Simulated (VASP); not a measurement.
A run of VASP 6.6.1 is set up as follows.

INCAR

```
PREC     = Accurate       # precision mode
ENCUT    = 500            # plane-wave cutoff, eV
EDIFF    = 1E-6           # SCF threshold, eV
ISMEAR   = 0              # smearing method
SIGMA    = 0.02           # smearing width, eV
LREAL    = F              # projectors in reciprocal space
LASPH    = T              # aspherical terms in the spheres
NELM     = 120            # most SCF steps
ALGO     = Normal         # electronic algorithm
ISIF     = 2              # what is computed and relaxed
LWAVE    = F              # write WAVECAR
LCHARG   = F              # write CHGCAR
GGA      = PS             # functional
NBANDS   = 36             # bands
GGA_COMPAT= F
```

Contents of KPOINTS:

```
regular mesh
0
Gamma
  4 4 2
```

File POSCAR:

```
AlGaAs2
1.0
   -2.8346467712      2.8346467712      0.0000000000
   -2.8341626469     -5.6688094181      2.8326701050
    2.8344129098      2.8344129098      5.6656068746
Al Ga As
2 2 4
Direct
    0.0000479841      0.0000959681     -0.0003202312
    0.7501895875      0.5003791751      0.2497576265
    0.4999894834     -0.0000210331      0.5007827555
    0.2497996769      0.4995993537      0.7496017979
    0.1876719801      0.3753439603      0.0623612007
    0.9377551907      0.8755103814      0.3128180601
    0.6873002385      0.3746004771      0.5623515466
    0.4372458587      0.8744917175      0.8126472438
```

Potentials or basis: VASP PAW PBE potentials, release 64 (Al, Ga_d, As).

Launch:

```bash
$ cat potpaw_PBE.64/Al/POTCAR potpaw_PBE.64/Ga_d/POTCAR potpaw_PBE.64/As/POTCAR > POTCAR
$ mpirun -np 1 vasp_std > vasp.out
```

(1) Predict the band gap on the k mesh.

(2) Predict the pressure.

(3) Predict the largest force.

## Answers

(1) 1.13 eV.

(2) 0.2 GPa.

(3) 0.031 eV/Å.

Caveat: the k points lie up to 0.46 Å⁻¹ apart; the PAW data sets were made with another functional, which shifts forces and pressure a little.

Timing: the PBEsol single point behind this (8 atoms in its input) took 3.1 min (wall time) on one MPI rank of Intel Xeon 8481C. The host was shared, so the time is rough.
